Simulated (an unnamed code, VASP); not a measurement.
# One calculation of AgCl, two programs

```xyz
2
Lattice="-0.0463 2.7732 2.7732 2.7732 -0.0463 2.7732 2.7269 2.7269 0.0000" Properties=species:S:1:pos:R:3 pbc="T T T"
Ag    0.0000    0.0000    0.0000
Cl    2.7269    2.7269    2.7732
```

Change from the starting cell: shear_xy strain -3.3%.

Alike in both runs: task single point; functional HSE06; k mesh 6 × 6 × 6; no spin polarisation.

|  | VASP | unnamed code |
| --- | --- | --- |
| version | VASP 6.6.1 | unnamed code |
| potentials or method | VASP PAW PBE potentials, release 64 (Ag, Cl) | plane waves, PAW |
| plane-wave cutoff (eV) | 520 | 420 |
| occupations | gaussian, width 0.01 eV | fixed |
| valence electrons in the cell | 18 | 26 |

The unnamed code gave:

```
gap on the k mesh at the Fermi level (eV)                     : 2.38
pressure (GPa)                                                : 1.4
traceless stress, the component that is largest in VASP (GPa) : 0.23
```

Question: Which values does VASP return?

Answer: gap on the k mesh at the Fermi level (eV): 2.36; pressure (GPa): 1.2; traceless stress, the component that is largest in VASP (GPa): 0.23.

VASP's potentials hold 18 valence electrons a cell and the unnamed code's 26, so a difference there can come from the potentials and not from the codes. The unnamed code's warnings: stress exchange threshold loose, stress scf threshold loose.
